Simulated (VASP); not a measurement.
**Si: single point with PBE**

Crystal: Si.

```
Si
1.0
    10.86200    0.00000    0.00000
     0.00000   10.86200    0.00000
     0.00000    0.00000    5.43100
Si
32
Cartesian
  0.0400 0.0240 0.0180
  1.3578 1.3578 1.3578
  0.0000 2.7155 2.7155
  1.3578 4.0732 4.0732
  2.7155 0.0000 2.7155
  4.0732 1.3578 4.0732
  2.7155 2.7155 0.0000
  4.0732 4.0732 1.3578
  0.0000 5.4310 0.0000
  1.3578 6.7888 1.3578
  0.0000 8.1465 2.7155
  1.3578 9.5043 4.0732
  2.7155 5.4310 2.7155
  4.0732 6.7888 4.0732
  2.7155 8.1465 0.0000
  4.0732 9.5043 1.3578
  5.4310 0.0000 0.0000
  6.7888 1.3578 1.3578
  5.4310 2.7155 2.7155
  6.7888 4.0732 4.0732
  8.1465 0.0000 2.7155
  9.5043 1.3578 4.0732
  8.1465 2.7155 0.0000
  9.5043 4.0732 1.3578
  5.4310 5.4310 0.0000
  6.7888 6.7888 1.3578
  5.4310 8.1465 2.7155
  6.7888 9.5043 4.0732
  8.1465 5.4310 2.7155
  9.5043 6.7888 4.0732
  8.1465 8.1465 0.0000
  9.5043 9.5043 1.3578
```

| Item | Value |
| --- | --- |
| Program | VASP 6.6.1 |
| Task | single point |
| Functional | PBE |
| Potentials or basis | VASP PAW PBE potentials, release 64 (Si) |
| Cutoff | 500 eV |
| k mesh | 1 × 1 × 1, shifted |
| Occupations | gaussian, width 0.01 eV |
| Spin | no spin polarisation |
| Dipole correction | no |
| Further INCAR settings | LREAL = Auto; ALGO = Normal; EDIFF = 1e-06; NBANDS = 86; ISYM = 0 |

```
Pressure               : 1.7 GPa
Largest force          : 0.729 eV/Å
Band gap on the k mesh : 3.80 eV
```

Forces in eV/Å, atoms in the order of the input:
```
Si  -0.575 -0.363 -0.262
Si   0.249  0.243  0.222
Si  -0.032  0.018  0.000
Si   0.005  0.001 -0.001
Si   0.030 -0.018  0.002
Si   0.002  0.002  0.000
Si   0.010  0.009  0.000
Si   0.000  0.000  0.001
Si  -0.010 -0.001  0.000
Si   0.008  0.004  0.002
Si  -0.037  0.018  0.012
Si   0.022  0.016  0.021
Si   0.002  0.000  0.001
Si   0.001  0.000  0.004
Si   0.007 -0.002 -0.008
Si   0.003  0.005 -0.003
Si  -0.002 -0.006  0.000
Si   0.004  0.006  0.002
Si   0.000  0.001  0.001
Si   0.000  0.001  0.003
Si   0.029 -0.023  0.010
Si   0.105 -0.064  0.090
Si   0.004  0.002 -0.005
Si   0.007  0.003 -0.003
Si   0.001  0.001 -0.006
Si   0.001  0.001  0.005
Si   0.000  0.001  0.001
Si   0.001  0.003 -0.001
Si   0.002  0.000  0.001
Si   0.006 -0.001  0.000
Si   0.013  0.012 -0.013
Si   0.145  0.135 -0.082
```

Stress tensor (GPa, compression positive):
```
 6.29  0.05  0.06
 0.05  6.29  0.10
 0.06  0.10 -7.40
```

Levels at points of the mesh, in eV from the valence-band top:
```
           k point  band 61  band 62  band 63  band 64  band 65  band 66  band 67  band 68
(0.50, 0.50, 0.50)    -0.02    -0.02    -0.02     0.00     3.80     3.81     3.81     3.81
```

Wall time 78 s on 1 thread of Intel Xeon 8481C, with other jobs on the host, peak memory 0.5 GiB.

Caveat: the k points lie up to 1.16 Å⁻¹ apart; a shifted mesh leaves out Γ, where band edges can lie. A k mesh can miss the band edges.
